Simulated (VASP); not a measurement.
# Al2Cu in VASP: a series of runs

Al2Cu is run at these levels: PBE+D3(BJ); tasks: single point.

All numbers are computed with VASP 6.6.1; they aren't measurements. Logs are shortened: lines on timing, memory, paths and dates and some standing lists are left out, and cuts for length are marked.

**1. The cell of the first run**

The cell holds a slab with vacuum, 12 atoms: a = 5.743 Å, b = 5.702 Å, c = 16.307 Å, α = 90.00°, β = 90.00°, γ = 90.00°.

**2. Single point, PBE+D3(BJ)**

The input, INCAR:

```
SYSTEM = Al2Cu
  PREC = Accurate
  ENCUT = 520
  EDIFF = 1E-6
  ISMEAR = -1
  SIGMA = 0.1
  LREAL = .FALSE.
  LASPH = .TRUE.
  NELM = 80
  ALGO = Normal
  ISIF = 2
  LWAVE = .FALSE.
  LCHARG = .FALSE.
  GGA = PE
  IVDW = 12
  NBANDS = 46
```

The input, KPOINTS:

```
regular mesh
0
G
  2 2 1
  0 0 0
```

The input, POSCAR:

```
Al2Cu
1.0
    5.7426620000      0.0000000000      0.0000000000
    0.0000000000      5.7021880000      0.0000000000
    0.0000000000      0.0000000000     16.3069960000
Al Cu
8 4
Direct
    0.7868476327      0.7949053942      0.1369718862
    0.2776935157      0.7392600875      0.1495922364
    0.2620561684      0.2366810775      0.1421966376
    0.7313507220      0.2663188236      0.1408352587
    0.3669204282      0.8257356650      0.3141780375
    0.8584868829      0.6811420458      0.3299872030
    0.7496000984      0.2298415976      0.3263200653
    0.2661135202      0.3091620269      0.3341081337
    0.0000000000      0.5000010522      0.0613233731
    0.4999946018      0.0000000000      0.0613233731
    0.5559616777      0.5371446890      0.2308089117
    0.0319886492     -0.0052260641      0.2402588435
```

Potentials or basis: VASP PAW PBE potentials, release 64 (Al, Cu).

Started as:

```console
$ cat potpaw_PBE.64/Al/POTCAR potpaw_PBE.64/Cu/POTCAR > POTCAR
$ mpirun -np 1 vasp_std > vasp.out
```

OUTCAR:

```text
SYSTEM = Al2Cu
   PREC = Accurate
   ENCUT = 520
   EDIFF = 1E-6
   ISMEAR = -1
   LREAL = .FALSE.
   LASPH = .TRUE.
   NELM = 80
   ISIF = 2
   GGA = PE
   IVDW = 12
 IVDW          = 12

 ion  position               nearest neighbor table
   1  0.787  0.795  0.137-  10 2.37   9 2.42  12 2.47  11 2.50   4 2.71   2 2.84   2 2.95   4 3.03
                             6 3.24
   2  0.278  0.739  0.150-  11 2.37  10 2.43  12 2.51   9 2.54   5 2.78   3 2.84   1 2.84   3 2.87
                             1 2.95
   3  0.262  0.237  0.142-  10 2.33  12 2.49   9 2.50   4 2.70  11 2.81   2 2.84   2 2.87   4 3.05
                             8 3.16
   4  0.731  0.266  0.141-  11 2.36  10 2.40   9 2.42   3 2.70   1 2.71  12 2.83   1 3.03   7 3.03
                             3 3.05
   5  0.367  0.826  0.314-  11 2.39  12 2.47   2 2.78   8 2.84   6 2.95   8 3.02   6 3.04   7 3.19

   6  0.858  0.681  0.330-  11 2.51  12 2.52   7 2.65   5 2.95   5 3.04   8 3.16   7 3.19   1 3.24

   7  0.750  0.230  0.326-  12 2.53  11 2.59   6 2.65   8 2.82   8 3.00   4 3.03   5 3.19   6 3.19

   8  0.266  0.309  0.334-  11 2.70  12 2.71   7 2.82   5 2.84   7 3.00   5 3.02   3 3.16   6 3.16

   9  0.000  0.500  0.061-   4 2.42   1 2.42   3 2.50   2 2.54
  10  0.500  0.000  0.061-   3 2.33   1 2.37   4 2.40   2 2.43
  11  0.556  0.537  0.231-   4 2.36   2 2.37   5 2.39   1 2.50   6 2.51   7 2.59   8 2.70   3 2.81

  12  0.032  0.995  0.240-   5 2.47   1 2.47   3 2.49   2 2.51   6 2.52   7 2.53   8 2.71   4 2.83

  LATTYP: Found a simple orthorhombic cell.
 ALAT       =     5.7021880000
 B/A-ratio  =     1.0070979771
 C/A-ratio  =     2.8597787376

  Lattice vectors:

 A1 = (   0.0000000000,  -5.7021880000,   0.0000000000)
 A2 = (   5.7426620000,   0.0000000000,   0.0000000000)
 A3 = (   0.0000000000,   0.0000000000,  16.3069960000)

Analysis of symmetry for initial positions (statically):
=====================================================================
 Subroutine PRICEL returns:
 Original cell was already a primitive cell.

 Routine SETGRP: Setting up the symmetry group for a
 simple orthorhombic supercell.

 Subroutine GETGRP returns: Found  1 space group operations
 (whereof  1 operations were pure point group operations)
 out of a pool of  8 trial point group operations.

The static configuration has the point symmetry C_1 .

Analysis of symmetry for dynamics (positions and initial velocities):
=====================================================================
 Subroutine PRICEL returns:
 Original cell was already a primitive cell.

 Routine SETGRP: Setting up the symmetry group for a
 simple orthorhombic supercell.

 Subroutine GETGRP returns: Found  1 space group operations
 (whereof  1 operations were pure point group operations)
 out of a pool of  8 trial point group operations.

The dynamic configuration has the point symmetry C_1 .

 Subroutine INISYM returns: Found  1 space group operations
 (whereof  1 operations are pure point group operations),
 and found     1 'primitive' translations

----------------------------------------------------------------------------------------

                                     Primitive cell

  volume of cell :     533.9846

  direct lattice vectors                    reciprocal lattice vectors
     5.742662000  0.000000000  0.000000000     0.174135270  0.000000000  0.000000000
     0.000000000  5.702188000  0.000000000     0.000000000  0.175371279  0.000000000
     0.000000000  0.000000000 16.306996000     0.000000000  0.000000000  0.061323373

  length of vectors
     5.742662000  5.702188000 16.306996000     0.174135270  0.175371279  0.061323373

  position of ions in fractional coordinates (direct lattice)
     0.786847633  0.794905394  0.136971886
     0.277693516  0.739260087  0.149592236
     0.262056168  0.236681078  0.142196638
     0.731350722  0.266318824  0.140835259
     0.366920428  0.825735665  0.314178037
     0.858486883  0.681142046  0.329987203
     0.749600098  0.229841598  0.326320065
     0.266113520  0.309162027  0.334108134
     0.000000000  0.500001052  0.061323373
     0.499994602  0.000000000  0.061323373
     0.555961678  0.537144689  0.230808912
     0.031988649  0.994773936  0.240258844

  ion indices of the primitive-cell ions
   primitive index   ion index
                 1           1
                 2           2
                 3           3
                 4           4
                 5           5
                 6           6
                 7           7
                 8           8
                 9           9
                10          10
                11          11
                12          12

----------------------------------------------------------------------------------------

 KPOINTS: regular mesh

Automatic generation of k-mesh.
 Grid dimensions read from file:
 generate k-points for:    2    2    1

 Generating k-lattice:

  Cartesian coordinates                     Fractional coordinates (reciprocal lattice)
     0.087067635  0.000000000  0.000000000     0.500000000  0.000000000  0.000000000
     0.000000000  0.087685639  0.000000000     0.000000000  0.500000000  0.000000000
     0.000000000  0.000000000  0.061323373     0.000000000  0.000000000  1.000000000

  Length of vectors
     0.087067635  0.087685639  0.061323373

  Shift w.r.t. Gamma in fractional coordinates (k-lattice)
     0.000000000  0.000000000  0.000000000

 Subroutine IBZKPT returns following result:
 ===========================================

 Found      4 irreducible k-points:

 Following reciprocal coordinates:
            Coordinates               Weight
  0.000000  0.000000  0.000000      1.000000
  0.500000  0.000000  0.000000      1.000000
  0.000000  0.500000  0.000000      1.000000
  0.500000  0.500000  0.000000      1.000000
   k-points           NKPTS =      4   k-points in BZ     NKDIM =      4   number of bands    NBANDS=     46
   number of dos      NEDOS =    301   number of ions     NIONS =     12
   total plane-waves  NPLWV = 254016
   dimension x,y,z NGX =    48 NGY =   42 NGZ =  126
   dimension x,y,z NGXF=    96 NGYF=   84 NGZF=  252
   ions per type =               8   4
   NGX,Y,Z   is equivalent  to a cutoff of  13.90, 12.25, 12.85 a.u.
   NGXF,Y,Z  is equivalent  to a cutoff of  27.79, 24.49, 25.69 a.u.
 SYSTEM =  Al2Cu
   PREC   = accura    normal or accurate (medium, high low for compatibility)
   ISTART =      0    job   : 0-new  1-cont  2-samecut
   ICHARG =      2    charge: 1-file 2-atom 10-const
   ISPIN  =      1    spin polarized calculation?
   LNONCOLLINEAR =      F non collinear calculations
   LSORBIT =      F    spin-orbit coupling
   LASPH  =      T    aspherical Exc in radial PAW
   ENCUT  =  520.0 eV  38.22 Ry    6.18 a.u.  10.68 10.60 30.32*2*pi/ulx,y,z
   NELM   =     80;   NELMIN=  2; NELMDL= -5     # of ELM steps
   EDIFF  = 0.1E-05   stopping-criterion for ELM
   LREAL  =      F    real-space projection
[... 7 lines left out ...]
   TEBEG  =    0.0;   TEEND  =   0.0 temperature during run
   PSTRESS=    0.0 pullay stress
   NELECT =      68.0000    total number of electrons
   NUPDOWN=      -1.0000    fix difference up-down
   EMIN   =  10.00;   EMAX   =-10.00  energy-range for DOS
   EFERMI =   0.00;   METHOD = LEGACY
   ISMEAR =    -1;   SIGMA  =   0.10  broadening in eV -4-tet -1-fermi 0-gaus
   EFERMI_NEDOS =   21; number of points for ismear=-14 and -15
   IALGO  =     38    algorithm
   IMIX   =      4    mixing-type and parameters
     AMIX     =   0.40;   BMIX     =  1.00
     AMIX_MAG =   1.60;   BMIX_MAG =  1.00
  volume/ion in A,a.u.               =      44.50       300.29
  Fermi-wavevector in a.u.,A,eV,Ry     =   0.823635  1.556445  9.229851  0.678375
  Thomas-Fermi vector in A             =   1.935180
   LORBIT       =      0    0 simple, 1 ext, 2 COOP (PROOUT), +10 PAW based schemes
   GGA     = PE    functional components
   LHFCALC =     F    Hartree Fock is set to
   AEXX    =    0.0000 exact exchange contribution
   IVDW    =    12    specifies the selected vdW correction
   LEPSILON=     F    determine dielectric tensor
   LRPA    =     F    only Hartree local field effects (RPA)
 non-spin polarized calculation
  energy-cutoff  :      520.00
  volume of cell :      533.98
 maximum number of plane-waves:     14414
 NGX is ok and might be reduce to    48

 number of electron      67.9999983 magnetization

 Free energy of the ion-electron system (eV)
  ---------------------------------------------------
  ext. energy  EPLUGINS =         0.00000000
  ---------------------------------------------------
  free energy    TOTEN  =       -41.30294857 eV

  energy without entropy =      -41.16659620  energy(sigma->0) =      -41.23477239

 E-fermi :   0.3201     XC(G=0):  -4.9247

 val. band max:        0.2886181239   @ k =   0.0000   0.0000   0.0000
 cond. band min:       0.4307927553   @ k =   0.5000   0.0000   0.0000
 fundamental gap:      0.1421746314
 Fermi energy:         0.3200573572

 k-point     1 :       0.0000    0.0000    0.0000
  band No.  band energies     occupation
      1      -9.5058      2.00000
      2      -7.4612      2.00000
      3      -5.7060      2.00000
      4      -5.4692      2.00000
      5      -5.2583      2.00000
      6      -5.2116      2.00000
[... 38 lines left out ...]
     45       2.9421      0.00000
     46       3.6687      0.00000

 k-point     2 :       0.5000    0.0000    0.0000
  band No.  band energies     occupation
      1      -8.5677      2.00000
      2      -8.2386      2.00000
      3      -6.6123      2.00000
      4      -6.3604      2.00000
      5      -5.1776      2.00000
      6      -4.9780      2.00000
[... 38 lines left out ...]
     45       3.6154      0.00000
     46       3.8951      0.00000

 k-point     3 :       0.0000    0.5000    0.0000
  band No.  band energies     occupation
      1      -8.4956      2.00000
      2      -8.2989      2.00000
      3      -6.5362      2.00000
      4      -6.3943      2.00000
      5      -5.2209      2.00000
      6      -4.9600      2.00000
[... 38 lines left out ...]
     45       3.6706      0.00000
     46       3.8644      0.00000

 k-point     4 :       0.5000    0.5000    0.0000
  band No.  band energies     occupation
      1      -7.6915      2.00000
      2      -7.4936      2.00000
      3      -7.2943      2.00000
      4      -6.8395      2.00000
      5      -5.8871      2.00000
      6      -5.7764      2.00000
[... 38 lines left out ...]
     45       3.1885      0.00000
     46       3.3726      0.00000

------------------------ aborting loop because EDIFF is reached ----------------------------------------

 Edisp (eV)   -2.77495

 E8    (eV) :    -1.2879

  FORCE on cell =-STRESS in cart. coord.  units (eV):
  Direction    XX          YY          ZZ          XY          YZ          ZX
  --------------------------------------------------------------------------------------
  -------------------------------------------------------------------------------------
  Total      -6.76633    -5.86526     2.92031    -1.58599     0.75585    -1.71501
  in kB     -20.30182   -17.59824     8.76214    -4.75863     2.26786    -5.14576
  external pressure =       -9.71 kB  Pullay stress =        0.00 kB

 VOLUME and BASIS-vectors are now :
 -----------------------------------------------------------------------------
  energy-cutoff  :      520.00
  volume of cell :      533.98
      direct lattice vectors                 reciprocal lattice vectors
     5.742662000  0.000000000  0.000000000     0.174135270  0.000000000  0.000000000
     0.000000000  5.702188000  0.000000000     0.000000000  0.175371279  0.000000000
     0.000000000  0.000000000 16.306996000     0.000000000  0.000000000  0.061323373

 POSITION                                       TOTAL-FORCE (eV/Angst)
 -----------------------------------------------------------------------------------
      4.51860      4.53270      2.23360         0.222469     -0.611854     -0.084497
      1.59470      4.21540      2.43940        -0.514913     -0.007219     -0.823403
      1.50490      1.34960      2.31880        -0.742044      0.656098      0.114890
      4.19990      1.51860      2.29660         1.107172      0.001993     -0.342806
      2.10710      4.70850      5.12330        -0.195002      0.146876      0.735452
      4.93000      3.88400      5.38110         0.278822      0.517175      0.007755
      4.30470      1.31060      5.32130         0.055373     -0.523427      0.154146
      1.52820      1.76290      5.44830        -0.302609      0.078290     -0.285726
      0.00000      2.85110      1.00000         0.388642      0.042981      0.265251
      2.87130      0.00000      1.00000         0.061634     -0.162135     -0.498323
      3.19270      3.06290      3.76380        -0.217185     -0.650051      0.473772
      0.18370      5.67239      3.91790        -0.142359      0.511274      0.283488
 -----------------------------------------------------------------------------------
    total drift:                                0.001149      0.000399      0.001013

  FREE ENERGIE OF THE ION-ELECTRON SYSTEM (eV)
  ---------------------------------------------------
  free  energy   TOTEN  =       -44.0779016520 eV

  energy  without entropy=      -43.9415492788  energy(sigma->0) =      -44.00972547
```

Wall time 2.6 min (1 thread of AMD EPYC 9R45 (Zen 5), shared host); peak memory 0.51 GiB.

Results:

```
Free energy                : -44.0779 eV
Largest force              : 1.159 eV/Å
Band gap on the k mesh     : zero (bands 34 and 35 overlap by 0.74 eV)
Dispersion energy per atom : -0.231 eV
```

Forces on the atoms (eV/Å):
```
Al   0.222 -0.612 -0.084
Al  -0.515 -0.007 -0.823
Al  -0.742  0.656  0.115
Al   1.107  0.002 -0.343
Al  -0.195  0.147  0.735
Al   0.279  0.517  0.008
Al   0.055 -0.523  0.154
Al  -0.303  0.078 -0.286
Cu   0.389  0.043  0.265
Cu   0.062 -0.162 -0.498
Cu  -0.217 -0.650  0.474
Cu  -0.142  0.511  0.283
```

Caveat: the k points lie up to 0.55 Å⁻¹ apart, too coarse for converged energies and pressures of a metal; there is no dipole correction, which matters where the two faces differ.

[end of part 1 of 2]

The gap in the log of VASP goes by the Fermi energy; the results here count the filled bands.